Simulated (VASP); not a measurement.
Write the native input for VASP 6.6.1 that does the following.

| Quantity | Value |
| --- | --- |
| Task | relaxation of cell and atoms |
| Functional | LDA |
| Potentials or basis | VASP PAW LDA potentials, release 64 (Hf_pv, Os) |
| Cutoff | 600 eV |
| k mesh | 5 × 5 × 5 |
| Occupations | methfessel-paxton, width 0.05 eV |
| Spin | no spin polarisation |
| Dipole correction | no |
| Further INCAR settings | ALGO = Normal; EDIFF = 1e-07; IBRION = 2; EDIFFG = -0.02; NSW = 80; ISIF = 3 |

The structure of HfOs3 lies in POSCAR:

```
HfOs3
1.0
    3.9108415729      0.0000000000      0.0000000000
    0.0000000000      3.9108415729      0.0000000000
    0.0000000000      0.0000000000      3.9108415729
Hf Os
1 3
Direct
    0.0000000000      0.0000000000      0.0000000000
    0.0000000000      0.5000000000      0.5000000000
    0.5000000000      0.0000000000      0.5000000000
    0.5000000000      0.5000000000      0.0000000000
```

These files were run (other wordings do the same):

INCAR

```
ALGO = Normal
EDIFF = 1E-7
EDIFFG = -0.02
ENCUT = 600
GGA_COMPAT = F
IBRION = 2
ISIF = 3
ISMEAR = 1
LASPH = T
LCHARG = F
LREAL = F
LWAVE = F
NELM = 120
NELMIN = 4
NSW = 80
PREC = Accurate
SIGMA = 0.05
```

KPOINTS

```
k-points
0
Gamma
  5 5 5
```

Potentials or basis: VASP PAW LDA potentials, release 64 (Hf_pv, Os).

The run is started by

```console
$ cat potpaw_LDA.64/Hf_pv/POTCAR potpaw_LDA.64/Os/POTCAR > POTCAR
$ mpirun -np 1 vasp_std > vasp.out
```

It gave:

```json
{
  "Pressure after relaxing": "0.2 GPa",
  "Band gap on the k mesh": "zero (bands 17 and 18 overlap by 3.48 eV)"
}
```

Caveat: the relaxation stopped at its first step, so nothing moved; spin-orbit coupling is left out, which moves the levels of the heavy elements.

It took 12 s on 1 thread of Intel Xeon 8481C, on a shared host, peak memory 0.16 GiB.
